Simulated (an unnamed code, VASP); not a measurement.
## SrO in VASP and in the unnamed code

File POSCAR:

```
SrO
1.0
    0.0000000000      2.6441316455      2.5479726633
    2.6441316455      0.0000000000      2.5479726633
    2.6441316455      2.6441316455      0.0000000000
Sr O
1 1
Direct
    0.0000000000      0.0000000000      0.0000000000
    0.5000000000      0.5000000000      0.5000000000
```

Contents of INCAR.step1:

```
PREC = Accurate ; ENCUT = 520
EDIFF = 1E-5 ; ISMEAR = 0
SIGMA = 0.01 ; LREAL = F
LASPH = T ; NELM = 100
ALGO = Normal ; ISIF = 2
LWAVE = T ; LCHARG = F
GGA = PE ; NBANDS = 15
```

File INCAR.step2:

```
PREC = Accurate ; ENCUT = 520
EDIFF = 1E-6 ; ISMEAR = 0
SIGMA = 0.01 ; LREAL = F
LASPH = T ; NELM = 100
ALGO = Normal ; ISIF = 2
LWAVE = F ; LCHARG = F
GGA = PE ; LHFCALC = T
HFSCREEN = 0.2079 ; PRECFOCK = Normal
ISTART = 1 ; NBANDS = 15
```

KPOINTS

```
Automatic mesh
0
Gamma
  6 6 6
```

Input for the unnamed code:

```yaml
crystal:
  lattice:
    - [0.0, 2.6441316455, 2.5479726633]
    - [2.6441316455, 0.0, 2.5479726633]
    - [2.6441316455, 2.6441316455, 0.0]
  atoms:
    - { symbol: Sr, position: [0.0, 0.0, 0.0] }
    - { symbol: O, position: [0.5, 0.5, 0.5] }
kpoints:
  mp_grid: { grid: [6, 6, 6] }
  band_path:
    path:
      - [0.0, 0.0, 0.0]
      - [0.5, 0.0, 0.5]
      - [0.625, 0.25, 0.625]
      - [0.375, 0.375, 0.75]
      - [0.5, 0.5, 0.5]
      - [0.5, 0.25, 0.75]
    npoints: 1
hamiltonian:
  xc: hse06
scf:
  occupations: { method: fixed }
  n_extra_bands: 4
output:
  forces: true
  stress: true
  eigenvalues: true
```

Change from the starting cell: epitaxial_xy strain +2.5%.

Alike in both runs: task single point; functional HSE06; k mesh 6 × 6 × 6; no spin polarisation.

|  | VASP | unnamed code |
| --- | --- | --- |
| version | VASP 6.6.1 | unnamed code |
| potentials or method | VASP PAW PBE potentials, release 64 (Sr_sv, O) | plane waves, PAW |
| plane-wave cutoff (eV) | 520 | 420 |
| occupations | gaussian, width 0.01 eV | fixed |
| valence electrons in the cell | 16 | 16 |

VASP gave:

```
gap on the k mesh at the Fermi level (eV)                     : 4.59
pressure (GPa)                                                : -2.7
traceless stress, the component that is largest in VASP (GPa) : 2.73
```

Which values does the unnamed code return?

gap on the k mesh at the Fermi level (eV): 4.64; pressure (GPa): -3.2; traceless stress, the component that is largest in VASP (GPa): 2.57.

The unnamed code's warnings: stress exchange threshold loose, stress scf threshold loose.
